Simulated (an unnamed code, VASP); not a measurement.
**In3Se in VASP and in the unnamed code**

Contents of INCAR:

```
SYSTEM = In3Se
ALGO = Normal
EDIFF = 1E-6
ENCUT = 520
GGA = PE
ISIF = 2
ISMEAR = -1
LASPH = .TRUE.
LCHARG = .TRUE.
LELF = .TRUE.
LREAL = .FALSE.
LVHAR = .TRUE.
LWAVE = .FALSE.
NBANDS = 30
NELM = 80
PREC = Accurate
SIGMA = 0.05
```

Contents of KPOINTS:

```
k-points
0
G
  6 6 6
  0 0 0
```

POSCAR

```
In3Se
1.0
    4.8669725914      0.0000000000      0.0000000000
    0.0000000000      4.8669725914      0.0000000000
    0.0000000000      0.0000000000      4.8669725914
In Se
3 1
Direct
    0.5000000000      0.5000000000      0.0000000000
    0.5000000000      0.0000000000      0.5000000000
    0.0000000000      0.5000000000      0.5000000000
    0.0000000000      0.0000000000      0.0000000000
```

File input.yaml:

```yaml
crystal:
  lattice:
    - [4.8669725914, 0.0, 0.0]
    - [0.0, 4.8669725914, 0.0]
    - [0.0, 0.0, 4.8669725914]
  atoms:
    - { symbol: In, position: [0.5, 0.5, 0.0] }
    - { symbol: In, position: [0.5, 0.0, 0.5] }
    - { symbol: In, position: [0.0, 0.5, 0.5] }
    - { symbol: Se, position: [0.0, 0.0, 0.0] }
hamiltonian:
  xc: pbe
  pseudopotentials: { kind: paw }
kpoints:
  mp_grid: { grid: [6, 6, 6] }
scf:
  occupations: { method: fermi_dirac, width: 0.05 }
output:
  forces: true
  stress: true
  eigenvalues: true
```

Alike in both runs: task single point; functional PBE; k mesh 6 × 6 × 6; occupations fermi-dirac, width 0.05 eV; no spin polarisation.

```csv
,VASP,unnamed code
version,VASP 6.6.1,unnamed code
potentials or method,"VASP PAW PBE potentials, release 64 (In_d, Se)",unnamed-code PAW
plane-wave cutoff (eV),520,420
valence electrons in the cell,45,55
```

```csv
,VASP,unnamed code,unnamed code less VASP
gap on the k mesh at the Fermi level (eV),none,none,-
pressure (GPa),-1.4,-1.4,+0.01
```

A gap of «none» marks a metal or a gap that the smearing closes. VASP's potentials hold 45 valence electrons a cell and the unnamed code's 55, so a difference there can come from the potentials and not from the codes.

Cost of the runs:

|  | VASP | unnamed code |
| --- | --- | --- |
| wall time | not given | 1.7 s |
| run on | 1 core | 2 threads |
| processor | Intel Xeon Platinum 8488C (Sapphire Rapids) | AMD EPYC 7R43 (Zen 3) |
| launch command | `mpirun -np 1 vasp_std > vasp.out` | `dft run input.yaml --threads 2 --pin off --max-ram 5120MiB --backend cpu --events-out ev --progress --plain --runs-dir out` |

Each time is that of a single run on a host shared with other jobs, which can slow it. A time includes anything else that the run computed. The unnamed code was a development build. These times show the scale of the cost.
